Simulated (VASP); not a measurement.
# ZnSe (F-43m) in VASP: a series of runs

Runs on ZnSe. Level: LDA. Tasks: single point.

Program: VASP 6.6.1. These are calculated values, not measurements. Logs are shortened: lines on timing, memory, paths and dates and some standing lists are left out, and cuts for length are marked.

### Step 1. The cell of the first run

The structure is cubic, space group F-43m (No. 216). The conventional cell has a = 5.530 Å, b = 5.530 Å, c = 5.530 Å, α = 90.00°, β = 90.00°, γ = 90.00°. Within 3.2 Å of Zn (site symmetry -43m) lie 4 Se at 2.39 Å. Within 3.2 Å of Se (site symmetry -43m) lie 4 Zn at 2.39 Å.

### Step 2. Single point, LDA (21.14 Å³/atom)

INCAR

```
SYSTEM = ZnSe
ALGO = Normal
EDIFF = 1E-6
ENCUT = 500
GGA_COMPAT = .False.
ISIF = 2
ISMEAR = 0
LASPH = .True.
LCHARG = .True.
LELF = .True.
LREAL = .False.
LVHAR = .True.
LWAVE = .False.
NBANDS = 16
NELM = 120
PREC = Accurate
SIGMA = 0.01
```

KPOINTS

```
k-points
0
Gamma
  8 8 8
  0 0 0
```

POSCAR

```
ZnSe
1.0
    0.0000000000      2.7650844389      2.7650844389
    2.7650844389      0.0000000000      2.7650844389
    2.7650844389      2.7650844389      0.0000000000
Zn Se
1 1
Direct
    0.0000000000      0.0000000000      0.0000000000
    0.2500000000      0.2500000000      0.2500000000
```

Potentials or basis: VASP PAW LDA potentials, release 64 (Zn, Se).

Command:

```bash
$ cat potpaw_LDA.64/Zn/POTCAR potpaw_LDA.64/Se/POTCAR > POTCAR
$ mpirun -np 1 vasp_std > vasp.out
```

OUTCAR:

```text
SYSTEM = ZnSe
   EDIFF = 1E-6
   ENCUT = 500
   ISIF = 2
   ISMEAR = 0
   LASPH = .True.
   LREAL = .False.
   NELM = 120
   PREC = Accurate

 ion  position               nearest neighbor table
   1  0.000  0.000  0.000-   2 2.39   2 2.39   2 2.39   2 2.39
   2  0.250  0.250  0.250-   1 2.39   1 2.39   1 2.39   1 2.39

  LATTYP: Found a face centered cubic cell.
 ALAT       =     5.5301688778

  Lattice vectors:

 A1 = (   0.0000000000,   2.7650844389,   2.7650844389)
 A2 = (   2.7650844389,   0.0000000000,   2.7650844389)
 A3 = (   2.7650844389,   2.7650844389,   0.0000000000)

Analysis of symmetry for initial positions (statically):
=====================================================================
 Subroutine PRICEL returns:
 Original cell was already a primitive cell.

 Routine SETGRP: Setting up the symmetry group for a
 face centered cubic supercell.

 Subroutine GETGRP returns: Found 24 space group operations
 (whereof 24 operations were pure point group operations)
 out of a pool of 48 trial point group operations.

The static configuration has the point symmetry T_d .

Analysis of symmetry for dynamics (positions and initial velocities):
=====================================================================
 Subroutine PRICEL returns:
 Original cell was already a primitive cell.

 Routine SETGRP: Setting up the symmetry group for a
 face centered cubic supercell.

 Subroutine GETGRP returns: Found 24 space group operations
 (whereof 24 operations were pure point group operations)
 out of a pool of 48 trial point group operations.

The dynamic configuration has the point symmetry T_d .

 Subroutine INISYM returns: Found 24 space group operations
 (whereof 24 operations are pure point group operations),
 and found     1 'primitive' translations

----------------------------------------------------------------------------------------

                                     Primitive cell

  volume of cell :      42.2820

  direct lattice vectors                    reciprocal lattice vectors
     0.000000000  2.765084439  2.765084439    -0.180826304  0.180826304  0.180826304
     2.765084439  0.000000000  2.765084439     0.180826304 -0.180826304  0.180826304
     2.765084439  2.765084439  0.000000000     0.180826304  0.180826304 -0.180826304

  length of vectors
     3.910419915  3.910419915  3.910419915     0.313200346  0.313200346  0.313200346

  position of ions in fractional coordinates (direct lattice)
     0.000000000  0.000000000  0.000000000
     0.250000000  0.250000000  0.250000000

[... 77 lines left out ...]
   LREAL  =      F    real-space projection
   EDIFFG = 0.1E-04   stopping-criterion for IOM
   NSW    =      0    number of steps for IOM
   IBRION =     -1    ionic relax: 0-MD 1-quasi-New 2-CG
   NFREE  =      0    steps in history (QN), initial steepest desc. (CG)
   ISIF   =      2    stress and relaxation
   ISYM   =      2    0-nonsym 1-usesym 2-fastsym
   POTIM  = 0.5000    time-step for ionic-motion
   TEBEG  =    0.0;   TEEND  =   0.0 temperature during run
   PSTRESS=    0.0 pullay stress
   NELECT =      18.0000    total number of electrons
   NUPDOWN=      -1.0000    fix difference up-down
   EMIN   =  10.00;   EMAX   =-10.00  energy-range for DOS
   EFERMI =   0.00;   METHOD = LEGACY
   ISMEAR =     0;   SIGMA  =   0.01  broadening in eV -4-tet -1-fermi 0-gaus
   EFERMI_NEDOS =   21; number of points for ismear=-14 and -15
   IALGO  =     38    algorithm
   IMIX   =      4    mixing-type and parameters
     AMIX     =   0.40;   BMIX     =  1.00
     AMIX_MAG =   1.60;   BMIX_MAG =  1.00
  volume/ion in A,a.u.               =      21.14       142.67
  Fermi-wavevector in a.u.,A,eV,Ry     =   1.231536  2.327266 20.635712  1.516682
  Thomas-Fermi vector in A             =   2.366342
   LORBIT       =      0    0 simple, 1 ext, 2 COOP (PROOUT), +10 PAW based schemes
   GGA     = CA    functional components
   LHFCALC =     F    Hartree Fock is set to
   AEXX    =    0.0000 exact exchange contribution
   IVDW    =     0    specifies the selected vdW correction
   LEPSILON=     F    determine dielectric tensor
   LRPA    =     F    only Hartree local field effects (RPA)
 non-spin polarized calculation
 Gauss-broadening in eV      SIGMA  =   0.01
  energy-cutoff  :      500.00
  volume of cell :       42.28
 maximum number of plane-waves:      1090
 NGX is ok and might be reduce to    30

 number of electron      17.9999990 magnetization

 Free energy of the ion-electron system (eV)
  ---------------------------------------------------
  ext. energy  EPLUGINS =         0.00000000
  ---------------------------------------------------
  free energy    TOTEN  =        -7.36555434 eV

  energy without entropy =       -7.36555434  energy(sigma->0) =       -7.36555434

 E-fermi :   2.3120     XC(G=0): -10.0295

 val. band max:        2.1835228662   @ k =   0.0000   0.0000   0.0000
 cond. band min:       3.5594529218   @ k =   0.0000   0.0000   0.0000
 fundamental gap:      1.3759300556
 Fermi energy:         2.3120045551

 k-point     1 :       0.0000    0.0000    0.0000
  band No.  band energies     occupation
      1     -11.6065      2.00000
      2      -4.7894      2.00000
      3      -4.7894      2.00000
      4      -4.7894      2.00000
      5      -4.3611      2.00000
      6      -4.3611      2.00000
[... 433 lines left out ...]
      3      -4.6288      2.00000
      4      -4.4063      2.00000
      5      -4.3540      2.00000
      6      -4.1116      2.00000
[... 8 lines left out ...]
     15      15.0530      0.00000
     16      15.9643      0.00000

 [... further k-points ...]

------------------------ aborting loop because EDIFF is reached ----------------------------------------

  FORCE on cell =-STRESS in cart. coord.  units (eV):
  Direction    XX          YY          ZZ          XY          YZ          ZX
  --------------------------------------------------------------------------------------
  -------------------------------------------------------------------------------------
  Total        0.5036027      0.5036027      0.5036027      0.0000000     -0.0000000     -0.0000000
  in kB       19.0828607     19.0828607     19.0828607      0.0000000     -0.0000000     -0.0000000
  external PRESSURE =      19.0828607 kB  Pullay stress =       0.0000000 kB

 VOLUME and BASIS-vectors are now :
 -----------------------------------------------------------------------------
  energy-cutoff  :      500.00
  volume of cell :       42.28
      direct lattice vectors                 reciprocal lattice vectors
     0.000000000  2.765084439  2.765084439    -0.180826304  0.180826304  0.180826304
     2.765084439  0.000000000  2.765084439     0.180826304 -0.180826304  0.180826304
     2.765084439  2.765084439  0.000000000     0.180826304  0.180826304 -0.180826304

 POSITION                                       TOTAL-FORCE (eV/Angst)
 -----------------------------------------------------------------------------------
      0.00000      0.00000      0.00000         0.000000     -0.000000      0.000000
      1.38254      1.38254      1.38254        -0.000000      0.000000     -0.000000
 -----------------------------------------------------------------------------------
    total drift:                               -0.000000     -0.000000     -0.000000

  FREE ENERGIE OF THE ION-ELECTRON SYSTEM (eV)
  ---------------------------------------------------
  free  energy   TOTEN  =        -7.3655543412 eV

  energy  without entropy=       -7.3655543412  energy(sigma->0) =       -7.36555434
```

OSZICAR:

```text
N       E                     dE             d eps       ncg     rms          rms(c)
DAV:   1     0.835538903178E+02    0.83554E+02   -0.86954E+03   928   0.129E+03
DAV:   2    -0.238971416189E+01   -0.85944E+02   -0.81089E+02  1048   0.249E+02
DAV:   3    -0.764038073497E+01   -0.52507E+01   -0.52334E+01  1136   0.603E+01
DAV:   4    -0.768079033636E+01   -0.40410E-01   -0.40406E-01  1160   0.575E+00
DAV:   5    -0.768098006721E+01   -0.18973E-03   -0.18973E-03  1120   0.355E-01    0.551E+00
DAV:   6    -0.739836085460E+01    0.28262E+00   -0.56033E-01  1304   0.260E+01    0.413E+00
DAV:   7    -0.737074356626E+01    0.27617E-01   -0.16111E-01  1128   0.393E+00    0.171E+00
DAV:   8    -0.736611536286E+01    0.46282E-02   -0.36060E-03  1424   0.870E-01    0.432E-01
DAV:   9    -0.736554578583E+01    0.56958E-03   -0.96901E-04  1040   0.261E-01    0.574E-02
DAV:  10    -0.736556459832E+01   -0.18812E-04   -0.14447E-04  1328   0.133E-01    0.201E-02
DAV:  11    -0.736555438689E+01    0.10211E-04   -0.19583E-05  1368   0.690E-02    0.589E-03
DAV:  12    -0.736555434117E+01    0.45729E-07   -0.33077E-06  1064   0.138E-02
   1 F= -.73655543E+01 E0= -.73655543E+01  d E =-.672657E-76
```

Run time: 41 s. Hardware: 1 thread of Intel Xeon 8259CL, shared host; peak memory 0.13 GiB.

Results:

- Free energy: -7.3656 eV
- Pressure: 1.9 GPa
- Band gap on the k mesh: 1.38 eV

Levels at points of the mesh, in eV from the valence-band top:
| k point | band 6 | band 7 | band 8 | band 9 | band 10 | band 11 | band 12 | band 13 |
| --- | --- | --- | --- | --- | --- | --- | --- | --- |
| (0.00, 0.00, 0.00) | -6.54 | 0.00 | 0.00 | 0.00 | 1.38 | 5.67 | 5.67 | 5.67 |
| (0.50, 0.00, 0.00) | -6.36 | -5.78 | -0.99 | -0.99 | 2.50 | 6.27 | 6.27 | 8.53 |
| (0.50, 0.50, 0.00) | -6.34 | -5.16 | -2.48 | -2.48 | 2.64 | 3.31 | 11.09 | 11.60 |

### Step 3. Single point, LDA (22.00 Å³/atom)

This run uses another cell than the first one, of 22.00 Å³/atom.

INCAR

```
SYSTEM = ZnSe
  ALGO = Normal
  EDIFF = 1E-6
  ENCUT = 500
  GGA_COMPAT = .False.
  ISIF = 2
  ISMEAR = 0
  LASPH = .True.
  LCHARG = .False.
  LREAL = .False.
  LWAVE = .False.
  NBANDS = 16
  NELM = 120
  PREC = Accurate
  SIGMA = 0.01
```

KPOINTS is that of step 2.

POSCAR

```
ZnSe
1.0
    0.0000000000      2.8022040956      2.8022040956
    2.8022040956      0.0000000000      2.8022040956
    2.8022040956      2.8022040956      0.0000000000
Zn Se
1 1
Direct
    0.0000000000      0.0000000000      0.0000000000
    0.2500000000      0.2500000000      0.2500000000
```

Potentials or basis: VASP PAW LDA potentials, release 64 (Zn, Se).

Command:

```bash
$ cat potpaw_LDA.64/Zn/POTCAR potpaw_LDA.64/Se/POTCAR > POTCAR
$ mpirun -np 1 vasp_std > vasp.out
```

Wall time 40 s (1 thread of Intel Xeon 8259CL, shared host); peak memory 0.12 GiB.

It converged, with:

```
Free energy            : -7.3699 eV
Pressure               : -1.0 GPa
Band gap on the k mesh : 1.21 eV
```

Levels at points of the mesh, in eV from the valence-band top:
```
           k point  band 6  band 7  band 8  band 9  band 10  band 11  band 12  band 13
(0.00, 0.00, 0.00)   -6.41    0.00    0.00    0.00     1.21     5.69     5.69     5.69
(0.50, 0.00, 0.00)   -6.24   -5.51   -0.93   -0.93     2.43     6.28     6.28     8.44
(0.50, 0.50, 0.00)   -6.22   -4.98   -2.33   -2.33     2.73     3.32    10.77    11.32
```
